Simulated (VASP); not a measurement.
Wanted: the native input for a VASP 6.6.1 run.

- Task: single point
- Functional: LDA
- Potentials or basis: VASP PAW LDA potentials, release 64 (Ni, Al)
- Cutoff: 600 eV
- k mesh: 14 × 14 × 14
- Occupations: gaussian, width 0.1 eV
- Spin: no spin polarisation
- Dipole correction: no
- Further INCAR settings: ALGO = Normal; EDIFF = 1e-06; NBANDS = 14

The structure of AlNi lies in POSCAR:

```
AlNi
1.0
    2.8323626128      0.0000000000      0.0000000000
    0.0000000000      2.8323626128      0.0000000000
    0.0000000000      0.0000000000      2.8323626128
Ni Al
1 1
Direct
    0.0000000000      0.0000000000      0.0000000000
    0.5000000000      0.5000000000      0.5000000000
```

One way to write it, as run:

INCAR

```
SYSTEM = AlNi
PREC = Accurate ; ENCUT = 600
EDIFF = 1E-6 ; ISMEAR = 0
SIGMA = 0.1 ; LREAL = .False.
LASPH = .True. ; NELM = 120
ALGO = Normal ; ISIF = 2
LWAVE = .False. ; LCHARG = .False.
NBANDS = 14 ; GGA_COMPAT = .False.
```

KPOINTS

```
regular mesh
0
Gamma
  14 14 14
  0 0 0
```

Potentials or basis: VASP PAW LDA potentials, release 64 (Ni, Al).

The run is started by

```bash
$ cat potpaw_LDA.64/Ni/POTCAR potpaw_LDA.64/Al/POTCAR > POTCAR
$ mpirun -np 1 vasp_std > vasp.out
```

Results of the run:

```
Pressure               : 0.4 GPa
Band gap on the k mesh : zero (an odd number of electrons rules out a gap without spin polarisation)
```

Run time: 12 s on 1 thread of Intel Xeon 8481C, with other jobs on the host, peak memory 0.16 GiB.
